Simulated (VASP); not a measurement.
# BaTiO3 (P4mm) in VASP: single point with PBE

Aim: the single point of BaTiO3 with PBE.

Everything below comes from runs of VASP 6.6.1. Logs are shortened: lines on timing, memory, paths and dates and some standing lists are left out, and cuts for length are marked.

### Step 1. The cell of the first run

The structure is tetragonal, space group P4mm (No. 99). Conventional cell: a = 3.991 Å, b = 3.991 Å, c = 4.035 Å, α = 90.00°, β = 90.00°, γ = 90.00°. Ba (site symmetry 4mm) has 12 O at 2.81 to 2.87 Å and 8 Ti at 3.42 to 3.52 Å within 3.7 Å. Ti (site symmetry 4mm) has 6 O at 1.83 to 2.21 Å within 2.4 Å. O (site symmetry 4mm) has 2 Ti at 1.83 to 2.21 Å within 2.4 Å. O (site symmetry 2mm) has 2 Ti at 2.00 Å within 2.6 Å.

### Step 2. Single point, PBE

File INCAR:

```
ALGO = Normal
EDIFF = 1E-6
ENCUT = 600
GGA = PE
GGA_COMPAT = False
ISIF = 2
ISMEAR = 0
LASPH = True
LCHARG = True
LELF = True
LREAL = False
LVHAR = True
LWAVE = False
NBANDS = 28
NELM = 120
PREC = Accurate
SIGMA = 0.01
```

File KPOINTS:

```
k-points
0
Gamma
  8 8 8
```

File POSCAR:

```
BaTiO3
1.0
    3.9909000000      0.0000000000      0.0000000000
    0.0000000000      3.9909000000      0.0000000000
    0.0000000000      0.0000000000      4.0352000000
Ba Ti O
1 1 3
Direct
    0.0000000000      0.0000000000      0.0000000000
    0.5000000000      0.5000000000      0.5224000000
    0.5000000000      0.5000000000     -0.0244000000
    0.5000000000      0.0000000000      0.4895000000
    0.0000000000      0.5000000000      0.4895000000
```

Potentials or basis: VASP PAW PBE potentials, release 64 (Ba_sv, Ti_sv, O).

On the command line:

```sh
$ cat potpaw_PBE.64/Ba_sv/POTCAR potpaw_PBE.64/Ti_sv/POTCAR potpaw_PBE.64/O/POTCAR > POTCAR
$ mpirun -np 1 vasp_std > vasp.out
```

OUTCAR:

```text
EDIFF = 1E-6
   ENCUT = 600
   GGA = PE
   ISIF = 2
   ISMEAR = 0
   LASPH = True
   LREAL = False
   NELM = 120
   PREC = Accurate

 ion  position               nearest neighbor table
   1  0.000  0.000  0.000-   4 2.81   5 2.81   5 2.81   4 2.81   3 2.82   3 2.82   3 2.82   3 2.82
                             4 2.87   5 2.87   4 2.87   5 2.87   2 3.42   2 3.42   2 3.42   2 3.42
   2  0.500  0.500  0.522-   3 1.83   4 2.00   5 2.00   4 2.00   5 2.00   3 2.21   1 3.42   1 3.42
                             1 3.42   1 3.42   1 3.52   1 3.52   1 3.52   1 3.52
   3  0.500  0.500  0.976-   2 1.83   2 2.21   1 2.82   1 2.82   1 2.82   1 2.82
   4  0.500  0.000  0.489-   2 2.00   2 2.00   1 2.81   1 2.81   1 2.87   1 2.87
   5  0.000  0.500  0.489-   2 2.00   2 2.00   1 2.81   1 2.81   1 2.87   1 2.87

  LATTYP: Found a simple tetragonal cell.
 ALAT       =     3.9909000000
 C/A-ratio  =     1.0111002531

  Lattice vectors:

 A1 = (   3.9909000000,   0.0000000000,   0.0000000000)
 A2 = (   0.0000000000,   3.9909000000,   0.0000000000)
 A3 = (   0.0000000000,   0.0000000000,   4.0352000000)

Analysis of symmetry for initial positions (statically):
=====================================================================
 Subroutine PRICEL returns:
 Original cell was already a primitive cell.

 Routine SETGRP: Setting up the symmetry group for a
 simple tetragonal supercell.

 Subroutine GETGRP returns: Found  8 space group operations
 (whereof  8 operations were pure point group operations)
 out of a pool of 16 trial point group operations.

The static configuration has the point symmetry C_4v.

Analysis of symmetry for dynamics (positions and initial velocities):
=====================================================================
 Subroutine PRICEL returns:
 Original cell was already a primitive cell.

 Routine SETGRP: Setting up the symmetry group for a
 simple tetragonal supercell.

 Subroutine GETGRP returns: Found  8 space group operations
 (whereof  8 operations were pure point group operations)
 out of a pool of 16 trial point group operations.

The dynamic configuration has the point symmetry C_4v.

 Subroutine INISYM returns: Found  8 space group operations
 (whereof  8 operations are pure point group operations),
 and found     1 'primitive' translations

----------------------------------------------------------------------------------------

                                     Primitive cell

  volume of cell :      64.2698

  direct lattice vectors                    reciprocal lattice vectors
     3.990900000  0.000000000  0.000000000     0.250570047  0.000000000  0.000000000
     0.000000000  3.990900000  0.000000000     0.000000000  0.250570047  0.000000000
     0.000000000  0.000000000  4.035200000     0.000000000  0.000000000  0.247819191

  length of vectors
     3.990900000  3.990900000  4.035200000     0.250570047  0.250570047  0.247819191

  position of ions in fractional coordinates (direct lattice)
     0.000000000  0.000000000  0.000000000
     0.500000000  0.500000000  0.522400000
     0.500000000  0.500000000  0.975600000
     0.500000000  0.000000000  0.489500000
     0.000000000  0.500000000  0.489500000

  ion indices of the primitive-cell ions
   primitive index   ion index
                 1           1
                 2           2
                 3           3
                 4           4
                 5           5

----------------------------------------------------------------------------------------

 KPOINTS: k-points

Automatic generation of k-mesh.
 Grid dimensions read from file:
 generate k-points for:    8    8    8

 Generating k-lattice:

  Cartesian coordinates                     Fractional coordinates (reciprocal lattice)
     0.031321256  0.000000000  0.000000000     0.125000000  0.000000000  0.000000000
     0.000000000  0.031321256  0.000000000     0.000000000  0.125000000  0.000000000
     0.000000000  0.000000000  0.030977399     0.000000000  0.000000000  0.125000000

  Length of vectors
     0.031321256  0.031321256  0.030977399

  Shift w.r.t. Gamma in fractional coordinates (k-lattice)
     0.000000000  0.000000000  0.000000000

 Subroutine IBZKPT returns following result:
 ===========================================

 Found     75 irreducible k-points:

 Following reciprocal coordinates:
            Coordinates               Weight
  0.000000  0.000000  0.000000      1.000000
  0.125000  0.000000  0.000000      4.000000
  0.250000  0.000000  0.000000      4.000000
  0.375000  0.000000  0.000000      4.000000
  0.500000  0.000000  0.000000      2.000000
  0.125000  0.125000  0.000000      4.000000
[... 16 lines left out ...]
  0.375000  0.125000  0.125000     16.000000
  0.500000  0.125000  0.125000      8.000000
 [... further k-points ...]
   k-points           NKPTS =     75   k-points in BZ     NKDIM =     75   number of bands    NBANDS=     28
   number of dos      NEDOS =    301   number of ions     NIONS =      5
   total plane-waves  NPLWV =  32768
   dimension x,y,z NGX =    32 NGY =   32 NGZ =   32
   dimension x,y,z NGXF=    64 NGYF=   64 NGZF=   64
   ions per type =               1   1   3
   NGX,Y,Z   is equivalent  to a cutoff of  13.33, 13.33, 13.18 a.u.
   NGXF,Y,Z  is equivalent  to a cutoff of  26.66, 26.66, 26.37 a.u.
 SYSTEM =  unknown system
   PREC   = accura    normal or accurate (medium, high low for compatibility)
   ISTART =      0    job   : 0-new  1-cont  2-samecut
   ICHARG =      2    charge: 1-file 2-atom 10-const
   ISPIN  =      1    spin polarized calculation?
   LNONCOLLINEAR =      F non collinear calculations
   LSORBIT =      F    spin-orbit coupling
   LASPH  =      T    aspherical Exc in radial PAW
   ENCUT  =  600.0 eV  44.10 Ry    6.64 a.u.   7.97  7.97  8.06*2*pi/ulx,y,z
   NELM   =    120;   NELMIN=  2; NELMDL= -5     # of ELM steps
   EDIFF  = 0.1E-05   stopping-criterion for ELM
   LREAL  =      F    real-space projection
   EDIFFG = 0.1E-04   stopping-criterion for IOM
   NSW    =      0    number of steps for IOM
   IBRION =     -1    ionic relax: 0-MD 1-quasi-New 2-CG
   NFREE  =      0    steps in history (QN), initial steepest desc. (CG)
   ISIF   =      2    stress and relaxation
   ISYM   =      2    0-nonsym 1-usesym 2-fastsym
   POTIM  = 0.5000    time-step for ionic-motion
   TEBEG  =    0.0;   TEEND  =   0.0 temperature during run
   PSTRESS=    0.0 pullay stress
   NELECT =      40.0000    total number of electrons
   NUPDOWN=      -1.0000    fix difference up-down
   EMIN   =  10.00;   EMAX   =-10.00  energy-range for DOS
   EFERMI =   0.00;   METHOD = LEGACY
   ISMEAR =     0;   SIGMA  =   0.01  broadening in eV -4-tet -1-fermi 0-gaus
   EFERMI_NEDOS =   21; number of points for ismear=-14 and -15
   IALGO  =     38    algorithm
   IMIX   =      4    mixing-type and parameters
     AMIX     =   0.40;   BMIX     =  1.00
     AMIX_MAG =   1.60;   BMIX_MAG =  1.00
  volume/ion in A,a.u.               =      12.85        86.74
  Fermi-wavevector in a.u.,A,eV,Ry     =   1.397738  2.641343 26.581331  1.953673
  Thomas-Fermi vector in A             =   2.520965
   LORBIT       =      0    0 simple, 1 ext, 2 COOP (PROOUT), +10 PAW based schemes
   GGA     = PE    functional components
   LHFCALC =     F    Hartree Fock is set to
   AEXX    =    0.0000 exact exchange contribution
   IVDW    =     0    specifies the selected vdW correction
   LEPSILON=     F    determine dielectric tensor
   LRPA    =     F    only Hartree local field effects (RPA)
 non-spin polarized calculation
 Gauss-broadening in eV      SIGMA  =   0.01
  energy-cutoff  :      600.00
  volume of cell :       64.27
 maximum number of plane-waves:      2200
 NGX is ok and might be reduce to    32

 number of electron      39.9999987 magnetization

 Free energy of the ion-electron system (eV)
  ---------------------------------------------------
  ext. energy  EPLUGINS =         0.00000000
  ---------------------------------------------------
  free energy    TOTEN  =       -39.99207269 eV

  energy without entropy =      -39.99207269  energy(sigma->0) =      -39.99207269

 E-fermi :   4.1141     XC(G=0): -11.2352

 val. band max:        3.9119028421   @ k =   0.5000   0.5000   0.5000
 cond. band min:       5.7109811713   @ k =   0.0000   0.0000   0.0000
 fundamental gap:      1.7990783292
 Fermi energy:         4.1140601467

 k-point     1 :       0.0000    0.0000    0.0000
  band No.  band energies     occupation
      1     -52.6379      2.00000
      2     -28.9359      2.00000
      3     -28.8495      2.00000
      4     -28.8495      2.00000
      5     -21.0366      2.00000
      6     -13.0771      2.00000
[... 20 lines left out ...]
     27       8.9162      0.00000
     28      11.1371      0.00000

 k-point     2 :       0.1250    0.0000    0.0000
  band No.  band energies     occupation
      1     -52.6378      2.00000
      2     -28.9356      2.00000
      3     -28.8576      2.00000
      4     -28.8492      2.00000
      5     -21.0193      2.00000
      6     -13.0921      2.00000
[... 20 lines left out ...]
     27       9.2186      0.00000
     28      11.5115      0.00000

 k-point     3 :       0.2500    0.0000    0.0000
  band No.  band energies     occupation
      1     -52.6374      2.00000
      2     -28.9348      2.00000
      3     -28.8769      2.00000
      4     -28.8485      2.00000
      5     -20.9770      2.00000
      6     -13.1675      2.00000
[... 20 lines left out ...]
     27       9.9903      0.00000
     28      12.1610      0.00000

 k-point     4 :       0.3750    0.0000    0.0000
  band No.  band energies     occupation
      1     -52.6370      2.00000
      2     -28.9341      2.00000
      3     -28.8961      2.00000
      4     -28.8477      2.00000
      5     -20.9338      2.00000
      6     -13.2762      2.00000
[... 20 lines left out ...]
     27      10.9403      0.00000
     28      12.0492      0.00000

 k-point     5 :       0.5000    0.0000    0.0000
  band No.  band energies     occupation
      1     -52.6369      2.00000
      2     -28.9337      2.00000
      3     -28.9040      2.00000
      4     -28.8474      2.00000
      5     -20.9156      2.00000
      6     -13.3265      2.00000
[... 20 lines left out ...]
     27      11.4114      0.00000
     28      12.0034      0.00000

 k-point     6 :       0.1250    0.1250    0.0000
  band No.  band energies     occupation
      1     -52.6376      2.00000
      2     -28.9353      2.00000
      3     -28.8575      2.00000
      4     -28.8570      2.00000
      5     -21.0028      2.00000
      6     -13.0936      2.00000
[... 463 lines left out ...]
      5     -20.9885      2.00000
      6     -13.0632      2.00000
[... 20 lines left out ...]
     27       9.7408      0.00000
     28      11.7848      0.00000

 k-point    22 :       0.2500    0.1250    0.1250
  band No.  band energies     occupation
      1     -52.6371      2.00000
      2     -28.9416      2.00000
      3     -28.8761      2.00000
      4     -28.8561      2.00000
      5     -20.9501      2.00000
      6     -13.0844      2.00000
[... 20 lines left out ...]
     27      10.4366      0.00000
     28      12.1097      0.00000

 k-point    23 :       0.3750    0.1250    0.1250
  band No.  band energies     occupation
      1     -52.6367      2.00000
      2     -28.9407      2.00000
      3     -28.8952      2.00000
      4     -28.8553      2.00000
      5     -20.9110      2.00000
      6     -13.1502      2.00000
[... 20 lines left out ...]
     27      11.3459      0.00000
     28      12.4539      0.00000

 k-point    24 :       0.5000    0.1250    0.1250
  band No.  band energies     occupation
      1     -52.6366      2.00000
      2     -28.9404      2.00000
      3     -28.9030      2.00000
      4     -28.8550      2.00000
      5     -20.8947      2.00000
      6     -13.1858      2.00000
[... 20 lines left out ...]
     27      11.7330      0.00000
     28      12.5928      0.00000

 [... further k-points ...]

------------------------ aborting loop because EDIFF is reached ----------------------------------------

  FORCE on cell =-STRESS in cart. coord.  units (eV):
  Direction    XX          YY          ZZ          XY          YZ          ZX
  --------------------------------------------------------------------------------------
  -------------------------------------------------------------------------------------
  Total        1.8403543      1.8403543      2.8381018      0.0000000      0.0000000      0.0000000
  in kB       45.8780845     45.8780845     70.7508727      0.0000000      0.0000000      0.0000000
  external PRESSURE =      54.1690139 kB  Pullay stress =       0.0000000 kB

 VOLUME and BASIS-vectors are now :
 -----------------------------------------------------------------------------
  energy-cutoff  :      600.00
  volume of cell :       64.27
      direct lattice vectors                 reciprocal lattice vectors
     3.990900000  0.000000000  0.000000000     0.250570047  0.000000000  0.000000000
     0.000000000  3.990900000  0.000000000     0.000000000  0.250570047  0.000000000
     0.000000000  0.000000000  4.035200000     0.000000000  0.000000000  0.247819191

 POSITION                                       TOTAL-FORCE (eV/Angst)
 -----------------------------------------------------------------------------------
      0.00000      0.00000      0.00000         0.000000     -0.000000      0.140189
      1.99545      1.99545      2.10799         0.000000      0.000000     -0.257756
      1.99545      1.99545      3.93674         0.000000      0.000000      0.246939
      1.99545      0.00000      1.97523         0.000000     -0.000000     -0.064686
      0.00000      1.99545      1.97523         0.000000     -0.000000     -0.064686
 -----------------------------------------------------------------------------------
    total drift:                                0.000000     -0.000000     -0.000867

  FREE ENERGIE OF THE ION-ELECTRON SYSTEM (eV)
  ---------------------------------------------------
  free  energy   TOTEN  =       -39.9920726888 eV

  energy  without entropy=      -39.9920726888  energy(sigma->0) =      -39.99207269
```

It took 2.8 min on 1 thread of Intel Xeon 8481C, shared host; peak memory 0.29 GiB.

What came out:

```
Free energy            : -39.9921 eV
Pressure               : 5.4 GPa
Largest force          : 0.258 eV/Å
Band gap on the k mesh : 1.80 eV (least direct gap 2.20 eV)
```

Forces on the atoms (eV/Å):
```
Ba   0.000  0.000  0.140
Ti   0.000  0.000 -0.258
O    0.000  0.000  0.247
O    0.000  0.000 -0.065
O    0.000  0.000 -0.065
```

Stress tensor (GPa, compression positive):
```
4.59 0.00 0.00
0.00 4.59 0.00
0.00 0.00 7.08
```

Levels at points of the mesh, in eV from the valence-band top:
| k point | band 17 | band 18 | band 19 | band 20 | band 21 | band 22 | band 23 | band 24 |
| --- | --- | --- | --- | --- | --- | --- | --- | --- |
| (0.00, 0.00, 0.00) | -1.18 | -0.50 | -0.40 | -0.40 | 1.80 | 2.19 | 2.19 | 4.04 |
| (0.50, 0.00, 0.00) | -1.86 | -1.67 | -1.17 | -1.02 | 2.31 | 3.52 | 3.59 | 4.17 |
| (0.50, 0.50, 0.00) | -1.86 | -1.12 | -1.12 | -0.09 | 3.62 | 3.62 | 3.96 | 4.67 |
| (0.00, 0.00, 0.50) | -1.99 | -1.98 | -0.73 | -0.73 | 1.96 | 3.62 | 3.62 | 4.04 |
| (0.50, 0.00, 0.50) | -1.76 | -0.96 | -0.93 | -0.29 | 3.55 | 3.63 | 3.95 | 4.88 |
| (0.50, 0.50, 0.50) | -2.48 | -0.20 | -0.20 | 0.00 | 4.19 | 4.20 | 4.20 | 6.38 |

Caveat: the cell stands under pressure; spin-orbit coupling is left out, which moves the levels of the heavy elements. A k mesh can miss the band edges.
